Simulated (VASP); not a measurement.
Write the native input for VASP 6.6.1 that does the following.

```yaml
Task: relaxation of cell and atoms
Functional: PBE
Potentials_or_basis: VASP PAW PBE potentials, release 64 (Ta_pv)
Cutoff: 500 eV
k_mesh: 5 × 5 × 5
Occupations: methfessel-paxton, width 0.05 eV
Spin: no spin polarisation
Dipole_correction: no
Further_INCAR_settings: ALGO = Normal; EDIFF = 1e-07; IBRION = 2; EDIFFG = -0.02; NSW = 80; ISIF = 3
```

The structure of Ta lies in POSCAR:

```
Ta
1.0
    4.1600000000      0.0000000000      0.0000000000
    0.0000000000      4.1600000000      0.0000000000
    0.0000000000      0.0000000000      4.1600000000
Ta
4
Direct
    0.0000000000      0.0000000000      0.0000000000
    0.0000000000      0.5000000000      0.5000000000
    0.5000000000      0.0000000000      0.5000000000
    0.5000000000      0.5000000000      0.0000000000
```

This isn't the form of Ta at room conditions, which is bcc.

One way to write it, as run:

INCAR

```
SYSTEM = Ta
ALGO = Normal
EDIFF = 1E-7
EDIFFG = -0.02
ENCUT = 500
GGA = PE
GGA_COMPAT = .False.
IBRION = 2
ISIF = 3
ISMEAR = 1
LASPH = .True.
LCHARG = .False.
LREAL = .False.
LWAVE = .False.
NELM = 120
NELMIN = 4
NSW = 80
PREC = Accurate
SIGMA = 0.05
```

KPOINTS

```
k-points
0
Gamma
  5 5 5
  0 0 0
```

Potentials or basis: VASP PAW PBE potentials, release 64 (Ta_pv).

The run is started by

```console
$ cat potpaw_PBE.64/Ta_pv/POTCAR > POTCAR
$ mpirun -np 1 vasp_std > vasp.out
```

It gave:

```yaml
Relaxed_volume: 18.80 Å³/atom
Relaxed_cell: a = 4.221 Å, b = 4.221 Å, c = 4.221 Å, α = 90.00°, β = 90.00°, γ = 90.00°
Space_group_after_relaxing_to_0.1_Å: Fm-3m (No. 225)
Energy_gained_by_relaxing: 22.1 meV/atom
Ionic_steps: 4
Pressure_after_relaxing: 0.0 GPa
Band_gap_on_the_k_mesh: zero (bands 22 and 23 overlap by 1.57 eV)
```

Caveat: spin-orbit coupling is left out, which moves the levels of the heavy elements.

Wall time 110 s on 1 thread of Intel(R) Xeon(R) Processor (Emerald Rapids), with other jobs on the host, peak memory 0.17 GiB.
